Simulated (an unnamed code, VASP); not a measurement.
## KZrF4: VASP beside the unnamed code

```
K Zr F
1.0
     3.99755   -3.95960    0.00000
     3.99755    3.95960    0.00000
     0.00000    0.00000    3.67488
K Zr F
1 1 4
Direct
  0.50000 0.50000 0.50000
  0.00000 0.00000 0.00000
  0.74522 0.25478 0.00000
  0.25478 0.74522 0.00000
  0.84769 0.84769 0.50000
  0.15231 0.15231 0.50000
```

Alike in both runs: functional PBE; k mesh 4 × 4 × 4; occupations gaussian, width 0.1 eV; no spin polarisation.

The unnamed code relaxed the structure, and its values are those at the end. VASP's run is a single point on that final structure, the one shown.

|  | VASP | unnamed code |
| --- | --- | --- |
| version | VASP 6.6.1 | unnamed code |
| potentials or method | VASP PAW PBE potentials, release 64 (K_sv, Zr_sv, F) | scalar-relativistic, plane waves, PAW |
| plane-wave cutoff (eV) | 520 | 420 |
| valence electrons in the cell | 49 | 49 |

```tsv
	VASP	unnamed code	unnamed code less VASP
gap on the k mesh at the Fermi level (eV)	none	none	-
pressure (GPa)	-0.3	-0.3	-0.06
rms of the force components (eV/Å)	0.024	0.008	-0.0159
```

A gap of «none» marks a metal or a gap that the smearing closes. The functional is the same, so the differences come from potentials, cutoffs and numerics.

The k mesh is coarse, so the values compare programs but aren't converged.

How long it took:

- unnamed code: 106 s of wall time on 1 thread of an Intel Xeon at 2.5 GHz (Skylake/Cascade Lake), started by `dft run input.yaml --threads 1 --pin off --max-ram 2560MiB --backend cpu --events-out ev --progress --plain --runs-dir out`.

Each time is that of a single run on a shared host, so it is rough. The unnamed code's time covers its whole relaxation, of 8 steps. The unnamed code was a development build.
